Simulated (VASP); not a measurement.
# GaN (v_r1.b) in VASP: single point with PBEsol+D3(BJ)

Aim: the single point of GaN (v_r1.b) with PBEsol+D3(BJ).

Program: VASP 6.6.1. These are calculated values, not measurements. Logs are shortened: lines on timing, memory, paths and dates and some standing lists are left out, and cuts for length are marked.

## Step 1: The cell of the first run

The cell holds a slab with vacuum, 2 atoms: a = 3.151 Å, b = 3.151 Å, c = 21.340 Å, α = 90.00°, β = 90.00°, γ = 120.00°.

## Step 2: Single point, PBEsol+D3(BJ)

INCAR reads:

```
SYSTEM = GaN
  PREC = Accurate
  ENCUT = 520
  EDIFF = 1E-6
  ISMEAR = 0
  SIGMA = 0.04
  LREAL = .False.
  LASPH = .True.
  NELM = 120
  ALGO = Normal
  ISIF = 2
  LWAVE = .False.
  LCHARG = .True.
  LDIPOL = .True.
  IDIPOL = 3
  DIPOL = 0.5 0.5 0.642
  GGA = PS
  IVDW = 12
  LELF = .True.
  LVHAR = .True.
  LVACPOTAV = .True.
  NBANDS = 16
  GGA_COMPAT = .False.
  NELMDL = -8
```

KPOINTS reads:

```
Automatic mesh
0
Gamma
  12 12 1
  0 0 0
```

POSCAR reads:

```
GaN
1.0
    3.1512732020      0.0000000000      0.0000000000
   -1.5756366010      2.7290826472      0.0000000000
    0.0000000000      0.0000000000     21.3400000000
Ga N
1 1
Direct
    0.0000000000      0.0000000000      0.6414183152
    0.3333333333      0.6666666667      0.6430211308
```

Potentials or basis: VASP PAW PBE potentials, release 64 (Ga_d, N).

On the command line:

```sh
> cat potpaw_PBE.64/Ga_d/POTCAR potpaw_PBE.64/N/POTCAR > POTCAR
> mpirun -np 1 vasp_std > vasp.out
```

OUTCAR:

```text
SYSTEM = GaN
   PREC = Accurate
   ENCUT = 520
   EDIFF = 1E-6
   ISMEAR = 0
   LREAL = .False.
   LASPH = .True.
   NELM = 120
   ISIF = 2
   GGA = PS
   IVDW = 12
   NELMDL = -8
 IVDW          = 12

 ion  position               nearest neighbor table
   1  0.000  0.000  0.641-   2 1.82   2 1.82   2 1.82
   2  0.333  0.667  0.643-   1 1.82   1 1.82   1 1.82

  LATTYP: Found a hexagonal cell.
 ALAT       =     3.1512732020
 C/A-ratio  =     6.7718660465

  Lattice vectors:

 A1 = (   3.1512732020,   0.0000000000,   0.0000000000)
 A2 = (  -1.5756366010,   2.7290826472,   0.0000000000)
 A3 = (   0.0000000000,   0.0000000000,  21.3400000000)

Analysis of symmetry for initial positions (statically):
=====================================================================
 Subroutine PRICEL returns:
 Original cell was already a primitive cell.

 Routine SETGRP: Setting up the symmetry group for a
 hexagonal supercell.

 Subroutine GETGRP returns: Found  6 space group operations
 (whereof  6 operations were pure point group operations)
 out of a pool of 24 trial point group operations.

The static configuration has the point symmetry C_3v.

Analysis of symmetry for dynamics (positions and initial velocities):
=====================================================================
 Subroutine PRICEL returns:
 Original cell was already a primitive cell.

 Routine SETGRP: Setting up the symmetry group for a
 hexagonal supercell.

 Subroutine GETGRP returns: Found  6 space group operations
 (whereof  6 operations were pure point group operations)
 out of a pool of 24 trial point group operations.

The dynamic configuration has the point symmetry C_3v.

 Subroutine INISYM returns: Found  6 space group operations
 (whereof  6 operations are pure point group operations),
 and found     1 'primitive' translations

----------------------------------------------------------------------------------------

                                     Primitive cell

  volume of cell :     183.5258

  direct lattice vectors                    reciprocal lattice vectors
     3.151273202  0.000000000  0.000000000     0.317332055  0.183211747  0.000000000
    -1.575636601  2.729082647  0.000000000     0.000000000  0.366423494  0.000000000
     0.000000000  0.000000000 21.340000000     0.000000000  0.000000000  0.046860356

  length of vectors
     3.151273202  3.151273202 21.340000000     0.366423494  0.366423494  0.046860356

  position of ions in fractional coordinates (direct lattice)
     0.000000000  0.000000000  0.641418315
     0.333333333  0.666666667  0.643021131

  ion indices of the primitive-cell ions
   primitive index   ion index
                 1           1
                 2           2

----------------------------------------------------------------------------------------

 KPOINTS: Automatic mesh

Automatic generation of k-mesh.
 Grid dimensions read from file:
 generate k-points for:   12   12    1

 Generating k-lattice:

  Cartesian coordinates                     Fractional coordinates (reciprocal lattice)
     0.026444338  0.015267646  0.000000000     0.083333333 -0.000000000  0.000000000
     0.000000000  0.030535291  0.000000000     0.000000000  0.083333333  0.000000000
     0.000000000  0.000000000  0.046860356     0.000000000  0.000000000  1.000000000

  Length of vectors
     0.030535291  0.030535291  0.046860356

  Shift w.r.t. Gamma in fractional coordinates (k-lattice)
     0.000000000  0.000000000  0.000000000

 Subroutine IBZKPT returns following result:
 ===========================================

 Found     19 irreducible k-points:

 Following reciprocal coordinates:
            Coordinates               Weight
  0.000000  0.000000  0.000000      1.000000
  0.083333  0.000000  0.000000      6.000000
  0.166667  0.000000  0.000000      6.000000
  0.250000  0.000000  0.000000      6.000000
  0.333333  0.000000  0.000000      6.000000
  0.416667  0.000000  0.000000      6.000000
[... 11 lines left out ...]
  0.333333  0.250000  0.000000     12.000000
  0.333333  0.333333  0.000000      2.000000
   k-points           NKPTS =     19   k-points in BZ     NKDIM =     19   number of bands    NBANDS=     16
   number of dos      NEDOS =    301   number of ions     NIONS =      2
   total plane-waves  NPLWV =  92160
   dimension x,y,z NGX =    24 NGY =   24 NGZ =  160
   dimension x,y,z NGXF=    48 NGYF=   48 NGZF=  320
   ions per type =               1   1
   NGX,Y,Z   is equivalent  to a cutoff of  12.66, 12.66, 12.46 a.u.
   NGXF,Y,Z  is equivalent  to a cutoff of  25.32, 25.32, 24.93 a.u.
 SYSTEM =  GaN
   PREC   = accura    normal or accurate (medium, high low for compatibility)
   ISTART =      0    job   : 0-new  1-cont  2-samecut
   ICHARG =      2    charge: 1-file 2-atom 10-const
   ISPIN  =      1    spin polarized calculation?
   LNONCOLLINEAR =      F non collinear calculations
   LSORBIT =      F    spin-orbit coupling
   LASPH  =      T    aspherical Exc in radial PAW
   ENCUT  =  520.0 eV  38.22 Ry    6.18 a.u.   5.86  5.86 39.68*2*pi/ulx,y,z
   NELM   =    120;   NELMIN=  2; NELMDL= -8     # of ELM steps
   EDIFF  = 0.1E-05   stopping-criterion for ELM
   LREAL  =      F    real-space projection
   EDIFFG = 0.1E-04   stopping-criterion for IOM
   NSW    =      0    number of steps for IOM
   IBRION =     -1    ionic relax: 0-MD 1-quasi-New 2-CG
   NFREE  =      0    steps in history (QN), initial steepest desc. (CG)
   ISIF   =      2    stress and relaxation
   ISYM   =      2    0-nonsym 1-usesym 2-fastsym
   POTIM  = 0.5000    time-step for ionic-motion
   TEBEG  =    0.0;   TEEND  =   0.0 temperature during run
   PSTRESS=    0.0 pullay stress
   NELECT =      18.0000    total number of electrons
   NUPDOWN=      -1.0000    fix difference up-down
   EMIN   =  10.00;   EMAX   =-10.00  energy-range for DOS
   EFERMI =   0.00;   METHOD = LEGACY
   ISMEAR =     0;   SIGMA  =   0.04  broadening in eV -4-tet -1-fermi 0-gaus
   EFERMI_NEDOS =   21; number of points for ismear=-14 and -15
   IALGO  =     38    algorithm
   IMIX   =      4    mixing-type and parameters
     AMIX     =   0.40;   BMIX     =  1.00
     AMIX_MAG =   1.60;   BMIX_MAG =  1.00
  volume/ion in A,a.u.               =      91.76       619.25
  Fermi-wavevector in a.u.,A,eV,Ry     =   0.754976  1.426698  7.755173  0.569989
  Thomas-Fermi vector in A             =   1.852766
   LORBIT       =      0    0 simple, 1 ext, 2 COOP (PROOUT), +10 PAW based schemes
   GGA     = PS    functional components
   LHFCALC =     F    Hartree Fock is set to
   AEXX    =    0.0000 exact exchange contribution
   IVDW    =    12    specifies the selected vdW correction
   LEPSILON=     F    determine dielectric tensor
   LRPA    =     F    only Hartree local field effects (RPA)
 non-spin polarized calculation
 Gauss-broadening in eV      SIGMA  =   0.04
  energy-cutoff  :      520.00
  volume of cell :      183.53
 maximum number of plane-waves:      4986
 NGX is ok and might be reduce to    24
   NGX = 11   NGY = 11   NGZ = 79

 dipolmoment           0.000000      0.000000     -0.000000 electrons x Angstroem

 number of electron      18.0000010 magnetization

 dipolmoment           0.000000      0.000000      0.009958 electrons x Angstroem

 Free energy of the ion-electron system (eV)
  ---------------------------------------------------
  ext. energy  EPLUGINS =         0.00000000
  ---------------------------------------------------
  free energy    TOTEN  =       -12.24377980 eV

  energy without entropy =      -12.24377980  energy(sigma->0) =      -12.24377980

 E-fermi :  -3.9094     XC(G=0):  -2.1054

 val. band max:       -4.1158391089   @ k =   0.3333   0.3333   0.0000
 cond. band min:      -1.6148049574   @ k =   0.0000   0.0000   0.0000
 fundamental gap:      2.5010341516
 Fermi energy:        -3.9093662093

 k-point     1 :       0.0000    0.0000    0.0000
  band No.  band energies     occupation
      1     -19.5974      2.00000
      2     -17.4038      2.00000
      3     -17.4038      2.00000
      4     -17.0692      2.00000
      5     -17.0692      2.00000
      6     -16.4242      2.00000
[... 8 lines left out ...]
     15       3.0450      0.00000
     16       3.3975      0.00000

 k-point     2 :       0.0833    0.0000    0.0000
  band No.  band energies     occupation
      1     -19.5366      2.00000
      2     -17.4056      2.00000
      3     -17.3806      2.00000
      4     -17.0798      2.00000
      5     -17.0707      2.00000
      6     -16.3903      2.00000
[... 8 lines left out ...]
     15       3.2083      0.00000
     16       3.4689      0.00000

 k-point     3 :       0.1667    0.0000    0.0000
  band No.  band energies     occupation
      1     -19.3737      2.00000
      2     -17.4024      2.00000
      3     -17.3164      2.00000
      4     -17.1081      2.00000
      5     -17.0747      2.00000
      6     -16.2823      2.00000
[... 8 lines left out ...]
     15       3.6486      0.00000
     16       3.6853      0.00000

 k-point     4 :       0.2500    0.0000    0.0000
  band No.  band energies     occupation
      1     -19.1653      2.00000
      2     -17.3773      2.00000
      3     -17.2261      2.00000
      4     -17.1458      2.00000
      5     -17.0799      2.00000
      6     -16.0802      2.00000
[... 8 lines left out ...]
     15       4.0277      0.00000
     16       4.2238      0.00000

 k-point     5 :       0.3333    0.0000    0.0000
  band No.  band energies     occupation
      1     -18.9845      2.00000
      2     -17.3277      2.00000
      3     -17.1821      2.00000
      4     -17.1337      2.00000
      5     -17.0840      2.00000
      6     -15.7678      2.00000
[... 8 lines left out ...]
     15       4.6795      0.00000
     16       4.7733      0.00000

 k-point     6 :       0.4167    0.0000    0.0000
  band No.  band energies     occupation
      1     -18.8759      2.00000
      2     -17.2790      2.00000
      3     -17.2076      2.00000
      4     -17.0935      2.00000
      5     -17.0571      2.00000
      6     -15.4095      2.00000
[... 8 lines left out ...]
     15       5.5484      0.00000
     16       5.6681      0.00000

 k-point     7 :       0.5000    0.0000    0.0000
  band No.  band energies     occupation
      1     -18.8418      2.00000
      2     -17.2598      2.00000
      3     -17.2164      2.00000
      4     -17.0936      2.00000
      5     -17.0319      2.00000
      6     -15.2313      2.00000
[... 8 lines left out ...]
     15       6.2371      0.00000
     16       6.3773      0.00000

 k-point     8 :       0.0833    0.0833    0.0000
  band No.  band energies     occupation
      1     -19.4246      2.00000
      2     -17.4071      2.00000
      3     -17.3350      2.00000
      4     -17.0988      2.00000
      5     -17.0739      2.00000
      6     -16.3191      2.00000
[... 8 lines left out ...]
     15       3.5245      0.00000
     16       3.6071      0.00000

 k-point     9 :       0.1667    0.0833    0.0000
  band No.  band energies     occupation
      1     -19.2384      2.00000
      2     -17.3978      2.00000
      3     -17.2540      2.00000
      4     -17.1306      2.00000
      5     -17.0796      2.00000
      6     -16.1618      2.00000
[... 8 lines left out ...]
     15       3.8807      0.00000
     16       4.1018      0.00000
[... 77 lines left out ...]
 k-point    14 :       0.2500    0.1667    0.0000
  band No.  band energies     occupation
      1     -18.9147      2.00000
      2     -17.3536      2.00000
      3     -17.1839      2.00000
      4     -17.1064      2.00000
      5     -17.0866      2.00000
      6     -15.5884      2.00000
[... 8 lines left out ...]
     15       4.9582      0.00000
     16       5.0720      0.00000

 k-point    15 :       0.3333    0.1667    0.0000
  band No.  band energies     occupation
      1     -18.8207      2.00000
      2     -17.3156      2.00000
      3     -17.2016      2.00000
      4     -17.1092      2.00000
      5     -17.0485      2.00000
      6     -15.2167      2.00000
[... 8 lines left out ...]
     15       5.8139      0.00000
     16       5.9030      0.00000

 k-point    16 :       0.4167    0.1667    0.0000
  band No.  band energies     occupation
      1     -18.7902      2.00000
      2     -17.2981      2.00000
      3     -17.2079      2.00000
      4     -17.1119      2.00000
      5     -17.0358      2.00000
      6     -15.0404      2.00000
[... 8 lines left out ...]
     15       6.6407      0.00000
     16       6.7683      0.00000

 k-point    17 :       0.2500    0.2500    0.0000
  band No.  band energies     occupation
      1     -18.8133      2.00000
      2     -17.3357      2.00000
      3     -17.1950      2.00000
      4     -17.1158      2.00000
      5     -17.0526      2.00000
      6     -15.2122      2.00000
[... 8 lines left out ...]
     15       5.6888      0.00000
     16       5.7949      0.00000

 k-point    18 :       0.3333    0.2500    0.0000
  band No.  band energies     occupation
      1     -18.7600      2.00000
      2     -17.3184      2.00000
      3     -17.1995      2.00000
      4     -17.1257      2.00000
      5     -17.0402      2.00000
      6     -14.9268      2.00000
[... 8 lines left out ...]
     15       6.5958      0.00000
     16       6.6998      0.00000

 k-point    19 :       0.3333    0.3333    0.0000
  band No.  band energies     occupation
      1     -18.7376      2.00000
      2     -17.3190      2.00000
      3     -17.1965      2.00000
      4     -17.1341      2.00000
      5     -17.0405      2.00000
      6     -14.8070      2.00000
[... 8 lines left out ...]
     15       7.4294      0.00000
     16       7.7436      0.00000

------------------------ aborting loop because EDIFF is reached ----------------------------------------

 Edisp (eV)   -0.13361

 E8    (eV) :    -0.0872

  FORCE on cell =-STRESS in cart. coord.  units (eV):
  Direction    XX          YY          ZZ          XY          YZ          ZX
  --------------------------------------------------------------------------------------
  -------------------------------------------------------------------------------------
  Total       0.90192     0.90192    -0.01374     0.00000     0.00000    -0.00000
  in kB       7.87377     7.87377    -0.11997     0.00000     0.00000    -0.00000
  external pressure =        5.21 kB  Pullay stress =        0.00 kB

 VOLUME and BASIS-vectors are now :
 -----------------------------------------------------------------------------
  energy-cutoff  :      520.00
  volume of cell :      183.53
      direct lattice vectors                 reciprocal lattice vectors
     3.151273202  0.000000000  0.000000000     0.317332055  0.183211747  0.000000000
    -1.575636601  2.729082647  0.000000000     0.000000000  0.366423494  0.000000000
     0.000000000  0.000000000 21.340000000     0.000000000  0.000000000  0.046860356

 POSITION                                       TOTAL-FORCE (eV/Angst)
 -----------------------------------------------------------------------------------
      0.00000      0.00000     13.68787         0.000000     -0.000000      0.123357
     -0.00000      1.81939     13.72207        -0.000000      0.000000     -0.123357
 -----------------------------------------------------------------------------------
    total drift:                                0.000005     -0.000002      0.000230

  FREE ENERGIE OF THE ION-ELECTRON SYSTEM (eV)
  ---------------------------------------------------
  free  energy   TOTEN  =       -12.3773889222 eV

  energy  without entropy=      -12.3773889222  energy(sigma->0) =      -12.37738892

 vacuum level on the upper side and lower side of the slab         1.368         1.158
```

It took 2.5 min on 1 thread of Intel Xeon 8259CL, shared host; peak memory 0.31 GiB.

What came out:

```yaml
Free_energy: -12.3774 eV
Largest_force: 0.123 eV/Å
Band_gap_on_the_k_mesh: 2.50 eV, indirect (least direct gap 2.67 eV)
Dispersion_energy_per_atom: -0.067 eV
```

Forces on the atoms (eV/Å):
```
Ga   0.000  0.000  0.123
N    0.000  0.000 -0.123
```

Caveat: the PAW data sets were made with another functional, which shifts forces and pressure a little.
